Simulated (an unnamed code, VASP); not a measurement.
# One calculation of ZrO, two programs

```
Zr O
1.0
     3.63454    0.00000    0.00000
     0.00000    3.63454    0.00000
     0.00000    0.00000    4.86470
Zr O
2 2
Direct
  0.00000 0.50000 0.23406
  0.50000 0.00000 0.76594
  0.50000 0.50000 0.00000
  0.00000 0.00000 0.00000
```

Alike in both runs: task relaxation of cell and atoms; functional PBE; k mesh 12 × 12 × 10; occupations gaussian, width 0.1 eV; no spin polarisation.

|  | VASP | unnamed code |
| --- | --- | --- |
| version | VASP 6.6.1 | unnamed code |
| potentials or method | VASP PAW PBE potentials, release 64 (Zr_sv, O) | scalar-relativistic, plane waves, PAW |
| plane-wave cutoff (eV) | 600 | 420 |
| valence electrons in the cell | 36 | 36 |

The unnamed code gave:

```
gap on the k mesh at the Fermi level, each at its own relaxed structure (eV)  : none
relaxed volume (Å³/atom)                                                      : 16.06
relaxed length of the cell vector where the two differ most in proportion (Å) : 4.873
```

Q: Estimate VASP's values.

A: gap on the k mesh at the Fermi level, each at its own relaxed structure (eV): none; relaxed volume (Å³/atom): 16.05; relaxed length of the cell vector where the two differ most in proportion (Å): 4.878.

A gap of «none» marks a metal or a gap that the smearing closes.

Run times:

|  | VASP | unnamed code |
| --- | --- | --- |
| wall time | not given | 44 s |
| run on | 1 core | 1 thread |
| processor | Intel Xeon 6975P-C (Granite Rapids) | Intel Xeon Platinum 8488C (Sapphire Rapids) |
| launch command | `mpirun -np 1 vasp_std > vasp.out` | `dft run input.yaml --threads 1 --pin off --max-ram 2560MiB --backend cpu --events-out ev --progress --plain --runs-dir out` |

Each time is that of a single run on a host shared with other jobs, which can slow it. The unnamed code's time covers its whole relaxation, of 5 steps. The unnamed code was a development build.
